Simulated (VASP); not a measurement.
Wanted: the native input for a VASP 6.6.1 run.

```yaml
Task: single point
Functional: PBE
Potentials_or_basis: VASP PAW PBE potentials, release 64 (Ba_sv, Ti_sv, O_h)
Cutoff: 1340 eV
k_mesh: 7 × 7 × 7
Occupations: gaussian, width 0.013 eV
Spin: no spin polarisation
Dipole_correction: no
Further_INCAR_settings: ALGO = Normal; EDIFF = 1e-06; NBANDS = 28
```

The structure of BaTiO3 lies in POSCAR:

```
BaTiO3
1.0
    3.9998000000      0.0000000000      0.0000000000
    0.0000000000      3.9998000000      0.0000000000
    0.0000000000      0.0000000000      4.0180000000
Ba Ti O
1 1 3
Direct
    0.0000000000      0.0000000000      0.0000000000
    0.5000000000      0.5000000000      0.4900000000
    0.0000000000      0.5000000000      0.5170000000
    0.5000000000      0.0000000000      0.5170000000
    0.5000000000      0.5000000000      0.0190000000
```

The input as run:

INCAR

```
SYSTEM = BaTiO3
PREC = Accurate ; ENCUT = 1340
EDIFF = 1E-6 ; ISMEAR = 0
SIGMA = 0.013000000000000001 ; LREAL = .FALSE.
LASPH = .TRUE. ; NELM = 120
ALGO = Normal ; ISIF = 2
LWAVE = .FALSE. ; LCHARG = .FALSE.
GGA = PE ; NBANDS = 28
GGA_COMPAT = .FALSE.
```

KPOINTS

```
regular mesh
0
G
  7 7 7
  0 0 0
```

Potentials or basis: VASP PAW PBE potentials, release 64 (Ba_sv, Ti_sv, O_h).

Command:

```sh
$ cat potpaw_PBE.64/Ba_sv/POTCAR potpaw_PBE.64/Ti_sv/POTCAR potpaw_PBE.64/O_h/POTCAR > POTCAR
$ mpirun -np 1 vasp_std > vasp.out
```

It gave:

```json
{
 "Pressure": "4.0 GPa",
 "Largest force": "0.291 eV/Å",
 "Band gap on the k mesh": "1.87 eV (least direct gap 2.06 eV)"
}
```

Caveat: the cell stands under pressure; spin-orbit coupling is left out, which moves the levels of the heavy elements.

Run time: 3 min on 1 thread of Intel(R) Xeon(R) Platinum 8488C (Sapphire Rapids), on a shared host, peak memory 0.54 GiB.
